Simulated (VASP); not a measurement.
Crystal: SnO.

```
CELL_PARAMETERS angstrom
0.00000 2.53697 2.53697
2.47380 0.00000 2.53697
2.47380 2.53697 0.00000
ATOMIC_POSITIONS crystal
Sn 0.00000 0.00000 0.00000
O 0.50000 0.50000 0.50000
```

This cell differs from its parent crystal: uniaxial x strain -2.5%.

Base run:

- Program: VASP 6.6.1
- Functional: PBE
- Potentials or basis: VASP PAW PBE potentials, release 64 (Sn_d, O)
- Cutoff: 600 eV
- k mesh: 8 × 8 × 8
- Occupations: fermi-dirac, width 0.02 eV
- Spin: no spin polarisation

Its results: band gap on the k mesh 0.83 eV (least direct gap 0.94 eV); pressure 5.2 GPa.

**Question.** The run is repeated on the same cell with these changes: functional from PBE to r2SCAN; cutoff from 600 eV to 660 eV; occupations from fermi-dirac, width 0.02 eV to gaussian, width 0.01 eV. What comes out?

**Answer.** Band gap on the k mesh 0.95 eV (least direct gap 0.98 eV); pressure 3.0 GPa.

Caveats: the structure was generated, so it needn't be the stable form of SnO; spin-orbit coupling is left out, which moves the levels of the heavy elements; the cell stands under pressure (at least some runs); the PAW data sets were made with another functional, which shifts forces and pressure a little (at least some runs).

A k mesh can miss the band edges.

Wall time of the runs with 2 atoms in the input: PBE single point, 42 s; r2SCAN single point, 3.1 min. They ran on one MPI rank of Intel Xeon Platinum 8259CL (Skylake/Cascade Lake). Launch command: `mpirun -np 1 vasp_std > vasp.out`. The times give a sense of scale, and aren't a controlled comparison. The hosts were shared with other jobs, which can slow a run.
